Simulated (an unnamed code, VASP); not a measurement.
# Two plane-wave programs on SiO2

```xyz
6
Lattice="4.0066 0.0000 0.0000 0.0000 4.0066 0.0000 0.0000 0.0000 2.8623" Properties=species:S:1:pos:R:3 pbc="T T T"
Si    2.0033    2.0033    1.4312
Si    0.0000    0.0000    0.0000
O     2.7823    2.7823    0.0000
O     0.7790    3.2276    1.4312
O     1.2243    1.2243    0.0000
O     3.2276    0.7790    1.4312
```

Alike in both runs: task single point; functional LDA; k mesh 6 × 6 × 10; occupations gaussian, width 0.05 eV; no spin polarisation.

|  | VASP | unnamed code |
| --- | --- | --- |
| version | VASP 6.6.1 | unnamed code |
| potentials or method | VASP PAW LDA potentials, release 64 (Si, O_h) | scalar-relativistic, plane waves, PAW |
| plane-wave cutoff (eV) | 1340 | 520 |
| valence electrons in the cell | 32 | 32 |

```tsv
	VASP	unnamed code	unnamed code less VASP
gap on the k mesh at the Fermi level (eV)	5.13	5.15	+0.025
least direct gap on the mesh (eV)	5.13	5.15	+0.025
pressure (GPa)	-1.6	-2.2	-0.56
traceless stress, the component that is largest in VASP (GPa)	-30.59	-30.68	-0.096
rms of the force components (eV/Å)	0.242	0.246	+0.0036
```

The unnamed code warns that its potentials were made for another functional, while VASP's fit it. LDA's correlation is that of Perdew and Zunger in VASP and of Perdew and Wang (1992) in the unnamed code. Atom by atom the forces differ by 0.004 eV/Å (rms over components).

Run times:

- unnamed code: 4.7 s of wall time on 2 threads of an Arm Neoverse N1, started by `dft run input.yaml --threads 2 --pin off --max-ram 4096MiB --backend cpu --events-out ev --progress --plain --runs-dir out`.

Each run was timed once on a shared host, so it is rough. A time includes anything else that the run computed. The unnamed code was a development build. These times show the scale of the cost.
